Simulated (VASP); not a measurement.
Crystal: Zr2ScF3.

```xyz
12
Lattice="5.5400 0.0000 0.0000 -2.7700 4.7978 0.0000 0.0000 0.0000 7.5000" Properties=species:S:1:pos:R:3 pbc="T T T"
Zr    0.0000    0.0000    1.3125
Zr    1.8467    0.0000    3.7125
Zr   -0.9233    1.5993    3.7125
Zr    1.8467    3.1985    3.7125
Sc    2.7700    1.5993    1.3125
Sc    0.0000    3.1985    1.3125
F    -0.9233    1.5993    0.0000
F     1.8467    0.0000    0.0000
F     1.8467    3.1985    0.0000
F    -1.8467    3.1986    5.0250
F     3.6934    0.0000    5.0250
F     0.9233    1.5992    5.0250
```

```yaml
Program: VASP 6.6.1
Task: relaxation of cell and atoms
Functional: PBE
Potentials_or_basis: VASP PAW PBE potentials, release 64 (Zr_sv, Sc_sv, F)
Cutoff: 600 eV
k_mesh: 4 × 4 × 2
Occupations: gaussian, width 0.2 eV
Spin: no spin polarisation
```

At the start: pressure 3.4 GPa; volume 16.61 Å³/atom.

Q: Where does the relaxation end?

A: Over 10 steps the energy falls by 23.4 meV/atom and the volume is 17.20 Å³/atom (+3.5 %); space group P31m (No. 157, to 0.1 Å) before and after.

Step by step:
| step | energy change (eV) | largest force (eV/Å) | pressure (GPa) | volume (Å³) |
| --- | --- | --- | --- | --- |
| 1 | 0.0000 | 1.1430 | 3.41 | 199.35 |
| 2 | -0.1564 | 0.7033 | -1.79 | 209.73 |
| 3 | -0.1626 | 0.6192 | -1.00 | 207.95 |
| 4 | -0.2202 | 0.5856 | -0.23 | 206.82 |
| 5 | -0.2411 | 0.5086 | 0.66 | 205.64 |
| 6 | -0.2680 | 0.1348 | -0.04 | 206.86 |
| 7 | -0.2680 | 0.1343 | -0.02 | 206.83 |
| 8 | -0.2754 | 0.1207 | -0.08 | 206.88 |
| 9 | -0.2783 | 0.1111 | -0.14 | 206.93 |
| 10 | -0.2810 | 0.0675 | 0.23 | 206.39 |

Final structure:
```
CELL_PARAMETERS angstrom
5.57800 0.00000 0.00000
-2.78900 4.83069 0.00000
0.00000 0.00000 7.65968
ATOMIC_POSITIONS crystal
Zr 0.00000 0.00000 0.18997
Zr 0.34379 0.00000 0.49667
Zr 0.00000 0.34379 0.49667
Zr 0.65621 0.65621 0.49667
Sc 0.66667 0.33333 0.15913
Sc 0.33333 0.66667 0.15913
F 0.00000 0.33920 0.00427
F 0.33920 0.00000 0.00427
F 0.66080 0.66080 0.00427
F 0.00000 0.67659 0.66965
F 0.67659 0.00000 0.66965
F 0.32341 0.32341 0.66965
```

Caveat: the relaxation stopped at a loose force limit of 0.08 eV/Å, so its end isn't a converged minimum.

Timing: a run of the PBE cell relaxation behind this (12 atoms in its input) needed 28 min (wall time) on one MPI rank of Intel Xeon Platinum 8259CL (Skylake/Cascade Lake). Command: `mpirun -np 1 vasp_std > vasp.out`. The host was shared with other jobs.
